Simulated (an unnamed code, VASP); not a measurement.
**BO in VASP and in the unnamed code**

Contents of INCAR:

```
SYSTEM = BO
ALGO = Normal
EDIFF = 1E-6
ENCUT = 520
GGA = PE
ISIF = 2
ISMEAR = 0
ISPIN = 2
LASPH = .True.
LCHARG = .False.
LORBIT = 11
LREAL = .False.
LWAVE = .False.
MAGMOM = 0 1
NBANDS = 16
NELM = 150
PREC = Accurate
SIGMA = 0.1
```

The input KPOINTS:

```
k-points
0
Gamma
  8 8 8
  0 0 0
```

POSCAR

```
BO
1.0
    0.0000000000      3.4144226800      2.1159607300
    1.2226652100      0.0000000000      2.1159607300
    1.2226652100      3.4144226800      0.0000000000
B O
1 1
Direct
    0.0000486400      0.0000486400      0.9999513600
    0.6666513600      0.6666513600      0.3333486400
```

Input for the unnamed code:

```yaml
crystal:
  lattice:
    - [0.0, 3.41442268, 2.11596073]
    - [1.22266521, 0.0, 2.11596073]
    - [1.22266521, 3.41442268, 0.0]
  atoms:
    - { symbol: B, position: [4.864e-05, 4.864e-05, 0.99995136] }
    - { symbol: O, position: [0.66665136, 0.66665136, 0.33334864], spin: 1.0 }
basis:
  ecutwfc: 420
kpoints:
  mp_grid: { grid: [8, 8, 8] }
hamiltonian:
  xc: pbe
scf:
  occupations: { method: gaussian, width: 0.1 }
  lower_state_search: "off"
output:
  forces: true
  stress: true
  eigenvalues: true
  populations: true
magnetization:
  spin_polarized: true
```

Change from the starting cell: species swapped into the BN type (Fmm2, No. 42).

Alike in both runs: task single point; functional PBE; k mesh 8 × 8 × 8; occupations gaussian, width 0.1 eV; collinear spin.

|  | VASP | unnamed code |
| --- | --- | --- |
| version | VASP 6.6.1 | unnamed code |
| potentials or method | VASP PAW PBE potentials, release 64 (B, O) | scalar-relativistic, plane waves, PAW |
| plane-wave cutoff (eV) | 520 | 420 |
| valence electrons in the cell | 9 | 9 |

VASP gave:

| Item | Value |
| --- | --- |
| gap on the k mesh at the Fermi level (eV) | none |
| pressure (GPa) | 20.7 |
| traceless stress, the component that is largest in VASP (GPa) | -21.61 |
| rms of the force components (eV/Å) | 0.118 |
| net moment per atom (μB) | 0.00 |

**Question.** Which values does the unnamed code return?

**Answer.** gap on the k mesh at the Fermi level (eV): none; pressure (GPa): 20.6; traceless stress, the component that is largest in VASP (GPa): -21.24; rms of the force components (eV/Å): 0.118; net moment per atom (μB): 0.00.

Atom by atom the forces differ by 0.000 eV/Å (rms over components). A gap of «none» marks a metal or a gap that the smearing closes. The unnamed code's warnings: seeded moment not kept.

The k mesh is coarse, so the values compare programs but aren't converged.

Time and hardware:

- unnamed code: 6.9 s of wall time on 1 thread of an Arm Neoverse V2, started by `dft run input.yaml --threads 1 --pin off --max-ram 2048MiB --backend cpu --events-out ev --progress --plain --runs-dir out`.

Each time is that of a single run on a shared host, so it is rough. A run may also have computed things that aren't shown. The unnamed code was a development build.
